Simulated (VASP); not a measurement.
Wanted: the native input for a VASP 6.6.1 run.

* Task: relaxation of cell and atoms
* Functional: PBEsol
* Potentials or basis: VASP PAW PBE potentials, release 64 (Zn)
* Cutoff: 500 eV
* k mesh: 14 × 14 × 7
* Occupations: fermi-dirac, width 0.05 eV
* Spin: no spin polarisation
* Dipole correction: no
* Further INCAR settings: ALGO = Normal; EDIFF = 1e-07; IBRION = 2; EDIFFG = -0.01; NSW = 80; ISIF = 3

The structure of Zn lies in POSCAR:

```
Zn
1.0
    2.6700000000      0.0000000000      0.0000000000
   -1.3350000000      2.3122878281      0.0000000000
    0.0000000000      0.0000000000      4.9660000000
Zn
2
Direct
    0.3333333333      0.6666666667      0.2500000000
    0.6666666667      0.3333333333      0.7500000000
```

One way to write it, as run:

INCAR

```
SYSTEM = Zn
PREC = Accurate
ENCUT = 500
EDIFF = 1E-7
ISMEAR = -1
SIGMA = 0.05
LREAL = .FALSE.
LASPH = .TRUE.
NELM = 120
ALGO = Normal
ISIF = 3
LWAVE = .FALSE.
LCHARG = .FALSE.
GGA = PS
IBRION = 2
NSW = 80
EDIFFG = -0.01
GGA_COMPAT = .FALSE.
NELMIN = 4
```

KPOINTS

```
Automatic mesh
0
G
  14 14 7
  0 0 0
```

Potentials or basis: VASP PAW PBE potentials, release 64 (Zn).

The run is started by

```bash
$ cat potpaw_PBE.64/Zn/POTCAR > POTCAR
$ mpirun -np 1 vasp_std > vasp.out
```

Results of the run:

The relaxed volume is 14.09 Å³/atom, the relaxed cell is a = 2.644 Å, b = 2.644 Å, c = 4.653 Å, α = 90.00°, β = 90.00°, γ = 120.00° and the space group after relaxing (to 0.1 Å) is P6_3/mmc (No. 194). The energy gained by relaxing is 24.0 meV/atom, the ionic steps are 11 and the pressure after relaxing is 0.0 GPa. The band gap on the k mesh is zero (bands 12 and 13 overlap by 3.70 eV).

Caveat: the PAW data sets were made with another functional, which shifts forces and pressure a little.

It took 3 min on 1 thread of Intel Xeon 8481C, with other jobs on the host, peak memory 0.17 GiB.
